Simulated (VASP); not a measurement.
A run of VASP 6.6.1:

The input INCAR:

```
SYSTEM = AgB2
PREC     = Accurate       ! precision mode
ENCUT    = 520            ! plane-wave cutoff, eV
EDIFF    = 1E-6           ! SCF threshold, eV
ISMEAR   = 0              ! smearing method
SIGMA    = 0.05           ! smearing width, eV
LREAL    = .FALSE.        ! projectors in reciprocal space
LASPH    = .TRUE.         ! aspherical terms in the spheres
NELM     = 60             ! most SCF steps
ALGO     = Normal         ! electronic algorithm
ISIF     = 2              ! what is computed and relaxed
LWAVE    = .FALSE.        ! write WAVECAR
LCHARG   = .FALSE.        ! write CHGCAR
GGA      = RE             ! functional
NBANDS   = 16             ! bands
```

The input KPOINTS:

```
regular mesh
0
G
  10 10 8
  0 0 0
```

Contents of POSCAR:

```
AgB2
1.0
    3.0582730262      0.0000000000      0.0000000000
   -1.5291365131      2.6485421324      0.0000000000
    0.0000000000      0.0000000000      4.2170180631
Ag B
1 2
Direct
    0.0000000000      0.0000000000      0.0000000000
    0.3333333333      0.6666666667      0.5000000000
    0.6666666667      0.3333333333      0.5000000000
```

Potentials or basis: VASP PAW PBE potentials, release 64 (Ag, B).

The run is started by

```console
$ cat potpaw_PBE.64/Ag/POTCAR potpaw_PBE.64/B/POTCAR > POTCAR
$ mpirun -np 1 vasp_std > vasp.out
```

Hardware: 1 thread of Intel Xeon 8481C (shared host).

**Question.** How long does it take, and how much memory?

**Answer.** Wall time 18 s on 1 thread of Intel Xeon 8481C (shared host), peak memory 0.17 GiB. Counts: scf iterations 13, k points 70.
